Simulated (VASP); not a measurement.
# Ru in VASP: single point with PBE

Aim: the single point of Ru with PBE.

Program: VASP 6.6.1. These are calculated values, not measurements. Logs are shortened: lines on timing, memory, paths and dates and some standing lists are left out, and cuts for length are marked.

### Step 1. The cell of the first run

The cell holds a slab with vacuum, 4 atoms: a = 2.720 Å, b = 2.720 Å, c = 25.751 Å, α = 90.00°, β = 90.00°, γ = 120.00°.

### Step 2. Single point, PBE

Input file INCAR:

```
SYSTEM = Ru
PREC     = Accurate       ! precision mode
ENCUT    = 400            ! plane-wave cutoff, eV
EDIFF    = 1E-6           ! SCF threshold, eV
ISMEAR   = 1              ! smearing method
SIGMA    = 0.1            ! smearing width, eV
LREAL    = .False.        ! projectors in reciprocal space
LASPH    = .True.         ! aspherical terms in the spheres
NELM     = 120            ! most SCF steps
ALGO     = Normal         ! electronic algorithm
ISIF     = 2              ! what is computed and relaxed
LWAVE    = .False.        ! write WAVECAR
LCHARG   = .False.        ! write CHGCAR
LDIPOL   = .True.       
IDIPOL   = 3            
DIPOL    = 0.5 0.5 0.356
GGA      = PE             ! functional
NBANDS   = 36             ! bands
GGA_COMPAT= .False.      
NELMDL   = -8
```

Input file KPOINTS:

```
regular mesh
0
Gamma
  15 15 1
  0 0 0
```

Input file POSCAR:

```
Ru
1.0
    2.7197522554      0.0000000000      0.0000000000
   -1.3598761277      2.3553745452      0.0000000000
    0.0000000000      0.0000000000     25.7508966147
Ru
4
Direct
    0.3333333333      0.6666666667      0.2330015956
    0.6666666667      0.3333333333      0.3141022675
    0.3333333333      0.6666666667      0.3965845192
    0.6666666667      0.3333333333      0.4795580165
```

Potentials or basis: VASP PAW PBE potentials, release 64 (Ru_pv).

On the command line:

```sh
> cat potpaw_PBE.64/Ru_pv/POTCAR > POTCAR
> mpirun -np 1 vasp_std > vasp.out
```

OUTCAR:

```text
SYSTEM = Ru
   PREC = Accurate
   ENCUT = 400
   EDIFF = 1E-6
   ISMEAR = 1
   LREAL = .False.
   LASPH = .True.
   NELM = 120
   ISIF = 2
   GGA = PE
   NELMDL = -8

 ion  position               nearest neighbor table
   1  0.333  0.667  0.233-   2 2.61   2 2.61   2 2.61
   2  0.667  0.333  0.314-   1 2.61   1 2.61   1 2.61   3 2.64   3 2.64   3 2.64
   3  0.333  0.667  0.397-   2 2.64   2 2.64   2 2.64   4 2.65   4 2.65   4 2.65
   4  0.667  0.333  0.480-   3 2.65   3 2.65   3 2.65

  LATTYP: Found a hexagonal cell.
 ALAT       =     2.7197522554
 C/A-ratio  =     9.4681037817

  Lattice vectors:

 A1 = (   2.7197522554,   0.0000000000,   0.0000000000)
 A2 = (  -1.3598761277,   2.3553745452,   0.0000000000)
 A3 = (   0.0000000000,   0.0000000000,  25.7508966147)

Analysis of symmetry for initial positions (statically):
=====================================================================
 Subroutine PRICEL returns:
 Original cell was already a primitive cell.

 Routine SETGRP: Setting up the symmetry group for a
 hexagonal supercell.

 Subroutine GETGRP returns: Found  6 space group operations
 (whereof  6 operations were pure point group operations)
 out of a pool of 24 trial point group operations.

The static configuration has the point symmetry C_3v.

Analysis of symmetry for dynamics (positions and initial velocities):
=====================================================================
 Subroutine PRICEL returns:
 Original cell was already a primitive cell.

 Routine SETGRP: Setting up the symmetry group for a
 hexagonal supercell.

 Subroutine GETGRP returns: Found  6 space group operations
 (whereof  6 operations were pure point group operations)
 out of a pool of 24 trial point group operations.

The dynamic configuration has the point symmetry C_3v.

 Subroutine INISYM returns: Found  6 space group operations
 (whereof  6 operations are pure point group operations),
 and found     1 'primitive' translations

----------------------------------------------------------------------------------------

                                     Primitive cell

  volume of cell :     164.9612

  direct lattice vectors                    reciprocal lattice vectors
     2.719752255  0.000000000  0.000000000     0.367680548  0.212280463  0.000000000
    -1.359876128  2.355374545  0.000000000     0.000000000  0.424560927  0.000000000
     0.000000000  0.000000000 25.750896615     0.000000000  0.000000000  0.038833599

[... 95 lines left out ...]
   POTIM  = 0.5000    time-step for ionic-motion
   TEBEG  =    0.0;   TEEND  =   0.0 temperature during run
   PSTRESS=    0.0 pullay stress
   NELECT =      56.0000    total number of electrons
   NUPDOWN=      -1.0000    fix difference up-down
   EMIN   =  10.00;   EMAX   =-10.00  energy-range for DOS
   EFERMI =   0.00;   METHOD = LEGACY
   ISMEAR =     1;   SIGMA  =   0.10  broadening in eV -4-tet -1-fermi 0-gaus
   EFERMI_NEDOS =   21; number of points for ismear=-14 and -15
   IALGO  =     38    algorithm
   IMIX   =      4    mixing-type and parameters
     AMIX     =   0.40;   BMIX     =  1.00
     AMIX_MAG =   1.60;   BMIX_MAG =  1.00
  volume/ion in A,a.u.               =      41.24       278.30
  Fermi-wavevector in a.u.,A,eV,Ry     =   1.142029  2.158121 17.745115  1.304229
  Thomas-Fermi vector in A             =   2.278727
   LORBIT       =      0    0 simple, 1 ext, 2 COOP (PROOUT), +10 PAW based schemes
   GGA     = PE    functional components
   LHFCALC =     F    Hartree Fock is set to
   AEXX    =    0.0000 exact exchange contribution
   IVDW    =     0    specifies the selected vdW correction
   LEPSILON=     F    determine dielectric tensor
   LRPA    =     F    only Hartree local field effects (RPA)
 non-spin polarized calculation
 Methfessel and Paxton  Order N= 1 SIGMA  =   0.10
  energy-cutoff  :      400.00
  volume of cell :      164.96
 maximum number of plane-waves:      3065
 NGX is ok and might be reduce to    18

 dipolmoment           0.000000      0.000000     -0.171571 electrons x Angstroem

 number of electron      55.9999965 magnetization

 dipolmoment           0.000000      0.000000      0.001348 electrons x Angstroem

 Free energy of the ion-electron system (eV)
  ---------------------------------------------------
  ext. energy  EPLUGINS =         0.00000000
  ---------------------------------------------------
  free energy    TOTEN  =       -34.78103188 eV

  energy without entropy =      -34.77644165  energy(sigma->0) =      -34.77950180

 E-fermi :   0.9048     XC(G=0):  -5.4925

 val. band max:        0.8965587346   @ k =   0.4000   0.1333   0.0000
 cond. band min:       0.9060854070   @ k =   0.1333   0.1333   0.0000
 fundamental gap:      0.0095266724
 Fermi energy:         0.9047724882

 k-point     1 :       0.0000    0.0000    0.0000
  band No.  band energies     occupation
      1     -42.7110      2.00000
      2     -42.2480      2.00000
      3     -41.9343      2.00000
      4     -41.9343      2.00000
      5     -41.8333      2.00000
      6     -41.8333      2.00000
[... 925 lines left out ...]
     35       7.4730      0.00000
     36       7.5695      0.00000

 [... further k-points ...]

------------------------ aborting loop because EDIFF is reached ----------------------------------------

 vacuum level on the upper side and lower side of the slab       (xc-potential included)        -0.247        -0.282

  FORCE on cell =-STRESS in cart. coord.  units (eV):
  Direction    XX          YY          ZZ          XY          YZ          ZX
  --------------------------------------------------------------------------------------
  -------------------------------------------------------------------------------------
  Total       -3.4600496     -3.4600496     -1.1897277      0.0000000      0.0000000      0.0000000
  in kB      -33.6055671    -33.6055671    -11.5551738      0.0000000      0.0000000      0.0000000
  external PRESSURE =     -26.2554360 kB  Pullay stress =       0.0000000 kB

 VOLUME and BASIS-vectors are now :
 -----------------------------------------------------------------------------
  energy-cutoff  :      400.00
  volume of cell :      164.96
      direct lattice vectors                 reciprocal lattice vectors
     2.719752255  0.000000000  0.000000000     0.367680548  0.212280463  0.000000000
    -1.359876128  2.355374545  0.000000000     0.000000000  0.424560927  0.000000000
     0.000000000  0.000000000 25.750896615     0.000000000  0.000000000  0.038833599

 POSITION                                       TOTAL-FORCE (eV/Angst)
 -----------------------------------------------------------------------------------
     -0.00000      1.57025      6.00000        -0.000000      0.000000      0.084111
      1.35988      0.78512      8.08842         0.000000      0.000000     -0.267903
     -0.00000      1.57025     10.21241         0.000000      0.000000      0.669626
      1.35988      0.78512     12.34905         0.000000     -0.000000     -0.485834
 -----------------------------------------------------------------------------------
    total drift:                                0.000000      0.000001     -0.002761

  FREE ENERGIE OF THE ION-ELECTRON SYSTEM (eV)
  ---------------------------------------------------
  free  energy   TOTEN  =       -34.7810318776 eV

  energy  without entropy=      -34.7764416518  energy(sigma->0) =      -34.77950180

 vacuum level on the upper side and lower side of the slab         5.705         5.668
```

OSZICAR:

```text
N       E                     dE             d eps       ncg     rms          rms(c)
DAV:   1     0.437329269675E+03    0.43733E+03   -0.32359E+04  2640   0.118E+03
DAV:   2    -0.255608161430E+02   -0.46289E+03   -0.44997E+03  2164   0.380E+02
DAV:   3    -0.371845089087E+02   -0.11624E+02   -0.11086E+02  2196   0.602E+01
[... 20 lines left out ...]
DAV:  24    -0.347809991045E+02   -0.59945E-04   -0.51962E-06  1408   0.110E-02    0.307E-03
DAV:  25    -0.347810202649E+02   -0.21160E-04   -0.18780E-06  1316   0.619E-03    0.249E-03
DAV:  26    -0.347810280443E+02   -0.77794E-05   -0.63307E-07  1188   0.369E-03    0.113E-03
DAV:  27    -0.347810311334E+02   -0.30891E-05   -0.12260E-07  1176   0.146E-03    0.445E-04
DAV:  28    -0.347810318776E+02   -0.74418E-06   -0.71523E-08  1128   0.776E-04
   1 F= -.34781032E+02 E0= -.34779502E+02  d E =-.459023E-02
```

Run time: 3.8 min. Hardware: 1 thread of Intel Xeon (Emerald Rapids), shared host; peak memory 0.26 GiB.

What came out:

```yaml
Free_energy: -34.7810 eV
Largest_force: 0.670 eV/Å
Band_gap_on_the_k_mesh: zero (bands 28 and 29 overlap by 2.28 eV)
```

Forces on the atoms (eV/Å):
```
Ru   0.000  0.000  0.084
Ru   0.000  0.000 -0.268
Ru   0.000  0.000  0.670
Ru   0.000  0.000 -0.486
```
